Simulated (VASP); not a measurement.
A run of VASP 6.6.1:

The input INCAR:

```
SYSTEM = CuW17S36
PREC     = Accurate       ! precision mode
ENCUT    = 520            ! plane-wave cutoff, eV
EDIFF    = 1E-6           ! SCF threshold, eV
ISMEAR   = -1             ! smearing method
SIGMA    = 0.01           ! smearing width, eV
LREAL    = Auto         
LASPH    = .TRUE.         ! aspherical terms in the spheres
NELM     = 120            ! most SCF steps
ALGO     = Normal         ! electronic algorithm
ISIF     = 2              ! what is computed and relaxed
LWAVE    = .FALSE.        ! write WAVECAR
LCHARG   = .FALSE.        ! write CHGCAR
GGA      = PE             ! functional
NELECT   = 466.0        
NBANDS   = 266            ! bands
GGA_COMPAT= .FALSE.
```

KPOINTS

```
Automatic mesh
0
Gamma
  1 1 1
  0.25 0.25 0.25
```

POSCAR

```
CuW17S36
1.0
    9.3812494600     -0.0000000900      0.0000000000
   -4.6906246600      8.1244004000      0.0000000000
    0.0000000000      0.0000000000     12.1647637100
W S Cu
17 36 1
Direct
    0.1111111100      0.2222222200      0.2500000000
    0.2222222200      0.1111111100      0.7500000000
    0.1111111100      0.5555555600      0.2500000000
    0.2222222200      0.4444444400      0.7500000000
    0.1111111100      0.8888888900      0.2500000000
    0.2222222200      0.7777777800      0.7500000000
    0.4444444400      0.2222222200      0.2500000000
    0.5555555600      0.1111111100      0.7500000000
    0.4444444400      0.5555555600      0.2500000000
    0.4444444400      0.8888888900      0.2500000000
    0.5555555600      0.7777777800      0.7500000000
    0.7777777800      0.2222222200      0.2500000000
    0.8888888900      0.1111111100      0.7500000000
    0.7777777800      0.5555555600      0.2500000000
    0.8888888900      0.4444444400      0.7500000000
    0.7777777800      0.8888888900      0.2500000000
    0.8888888900      0.7777777800      0.7500000000
    0.1111111100      0.2222222200      0.6215924400
    0.2222222200      0.1111111100      0.1215924400
    0.1111111100      0.2222222200      0.8784075600
    0.2222222200      0.1111111100      0.3784075600
    0.1111111100      0.5555555600      0.6215924400
    0.2222222200      0.4444444400      0.1215924400
    0.1111111100      0.5555555600      0.8784075600
    0.2222222200      0.4444444400      0.3784075600
    0.1111111100      0.8888888900      0.6215924400
    0.2222222200      0.7777777800      0.1215924400
    0.1111111100      0.8888888900      0.8784075600
    0.2222222200      0.7777777800      0.3784075600
    0.4444444400      0.2222222200      0.6215924400
    0.5555555600      0.1111111100      0.1215924400
    0.4444444400      0.2222222200      0.8784075600
    0.5555555600      0.1111111100      0.3784075600
    0.4444444400      0.5555555600      0.6215924400
    0.5555555600      0.4444444400      0.1215924400
    0.4444444400      0.5555555600      0.8784075600
    0.5555555600      0.4444444400      0.3784075600
    0.4444444400      0.8888888900      0.6215924400
    0.5555555600      0.7777777800      0.1215924400
    0.4444444400      0.8888888900      0.8784075600
    0.5555555600      0.7777777800      0.3784075600
    0.7777777800      0.2222222200      0.6215924400
    0.8888888900      0.1111111100      0.1215924400
    0.7777777800      0.2222222200      0.8784075600
    0.8888888900      0.1111111100      0.3784075600
    0.7777777800      0.5555555600      0.6215924400
    0.8888888900      0.4444444400      0.1215924400
    0.7777777800      0.5555555600      0.8784075600
    0.8888888900      0.4444444400      0.3784075600
    0.7777777800      0.8888888900      0.6215924400
    0.8888888900      0.7777777800      0.1215924400
    0.7777777800      0.8888888900      0.8784075600
    0.8888888900      0.7777777800      0.3784075600
    0.5555555600      0.4444444400      0.7500000000
```

Potentials or basis: VASP PAW PBE potentials, release 64 (W_sv, S, Cu).

Run with:

```console
$ cat potpaw_PBE.64/W_sv/POTCAR potpaw_PBE.64/S/POTCAR potpaw_PBE.64/Cu/POTCAR > POTCAR
$ mpirun -np 1 vasp_std > vasp.out
```

Hardware: 1 thread of Intel Xeon 8259CL, with other jobs on the host.

Estimate the wall time of this run.

Wall time 86 min on 1 thread of Intel Xeon 8259CL, with other jobs on the host, peak memory 0.98 GiB. Counts: scf iterations 72, k points 1.
